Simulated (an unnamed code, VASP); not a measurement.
## One calculation of Os, two programs

Contents of INCAR:

```
SYSTEM = Os
PREC     = Accurate       ! precision mode
ENCUT    = 600            ! plane-wave cutoff, eV
EDIFF    = 1E-7           ! SCF threshold, eV
ISMEAR   = 0              ! smearing method
SIGMA    = 0.1            ! smearing width, eV
LREAL    = .False.        ! projectors in reciprocal space
LASPH    = .True.         ! aspherical terms in the spheres
NELM     = 60             ! most SCF steps
ALGO     = Normal         ! electronic algorithm
ISIF     = 3              ! what is computed and relaxed
LWAVE    = .False.        ! write WAVECAR
LCHARG   = .False.        ! write CHGCAR
GGA      = PE             ! functional
IBRION   = 2              ! ionic algorithm
NSW      = 90             ! ionic steps
EDIFFG   = -0.04          ! ionic threshold
```

KPOINTS

```
regular mesh
0
Gamma
  6 6 4
  0 0 0
```

The input POSCAR:

```
Os
1.0
    4.2086505327      0.0000000000      0.0000000000
   -2.1043252664      3.6447982770      0.0000000000
    0.0000000000      0.0000000000      4.9360151813
Os
4
Direct
    0.0000000000      0.0000000000      0.2500000000
    0.0000000000      0.0000000000      0.7500000000
    0.3333333333      0.6666666667      0.7500000000
    0.6666666667      0.3333333333      0.2500000000
```

Input for the unnamed code:

```yaml
crystal:
  lattice:
    - [4.2086505327, 0.0, 0.0]
    - [-2.1043252664, 3.644798277, 0.0]
    - [0.0, 0.0, 4.9360151813]
  atoms:
    - { symbol: Os, position: [0.0, 0.0, 0.25] }
    - { symbol: Os, position: [0.0, 0.0, 0.75] }
    - { symbol: Os, position: [0.3333333333, 0.6666666667, 0.75] }
    - { symbol: Os, position: [0.6666666667, 0.3333333333, 0.25] }
basis:
  ecutwfc: 420
kpoints:
  mp_grid: { grid: [6, 6, 4] }
hamiltonian:
  xc: pbe
scf:
  occupations: { method: gaussian, width: 0.1 }
  lower_state_search: "off"
output:
  forces: true
  stress: true
  eigenvalues: true
relax:
  adjacent_minimum: "off"
  f_tol: 0.04
  max_steps: 70
  cell: { stress_tol: 0.4 }
```

Alike in both runs: task relaxation of cell and atoms; functional PBE; k mesh 6 × 6 × 4; occupations gaussian, width 0.1 eV; no spin polarisation.

|  | VASP | unnamed code |
| --- | --- | --- |
| version | VASP 6.6.1 | unnamed code |
| potentials or method | VASP PAW PBE potentials, release 64 (Os) | scalar-relativistic, plane waves, PAW |
| plane-wave cutoff (eV) | 600 | 420 |
| valence electrons in the cell | 32 | 64 |

|  | VASP | unnamed code | unnamed code less VASP |
| --- | --- | --- | --- |
| gap on the k mesh at the Fermi level, each at its own relaxed structure (eV) | none | none | - |
| relaxed volume (Å³/atom) | 18.72 | 18.76 | +0.044 |
| relaxed length of the cell vector where the two differ most in proportion (Å) | 4.227 | 4.233 | +0.0054 |

A gap of «none» marks a metal or a gap that the smearing closes. VASP's potentials hold 32 valence electrons a cell and the unnamed code's 64, so a difference there can come from the potentials and not from the codes.

Neither program's run includes spin-orbit coupling. Noted on VASP's run: too few bands were computed for a metal, which touches its energy and stress.
